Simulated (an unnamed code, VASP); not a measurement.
# BAs: VASP beside the unnamed code

```
B As
1.0
    -0.01083    2.40434    2.40434
     2.40434   -0.01083    2.40434
     2.40434    2.40434   -0.01083
B As
1 1
Direct
  0.99957 0.99957 0.99957
  0.25043 0.25043 0.25043
```

Change from the starting cell: strained cell.

Alike in both runs: task relaxation of the atoms; functional r2SCAN; k mesh 9 × 9 × 9; occupations gaussian, width 0.02 eV; no spin polarisation.

|  | VASP | unnamed code |
| --- | --- | --- |
| version | VASP 6.6.1 | unnamed code |
| potentials or method | VASP PAW PBE potentials, release 64 (B, As) | scalar-relativistic, plane waves, PAW |
| plane-wave cutoff (eV) | 500 | 500 |
| valence electrons in the cell | 8 | 18 |

```csv
,VASP,unnamed code,unnamed code less VASP
"gap on the k mesh at the Fermi level, each at its own relaxed structure (eV)",1.42,1.42,-0.001
```

VASP's potentials were made for PBE, not for r2SCAN. VASP's potentials hold 8 valence electrons a cell and the unnamed code's 18, so a difference there can come from the potentials and not from the codes. The unnamed code's warnings: stress scf threshold loose.

Time and hardware:

- unnamed code: 9.3 s of wall time on 4 threads of an AMD EPYC 7R43 (Zen 3), started by `dft run input.yaml --threads 4 --pin off --max-ram 10240MiB --backend cpu --events-out ev --progress --plain --runs-dir out`.

Each run was timed once on a shared host, so it is rough. The unnamed code's time covers its whole relaxation, of 3 steps. The unnamed code was a development build. These times show the scale of the cost.
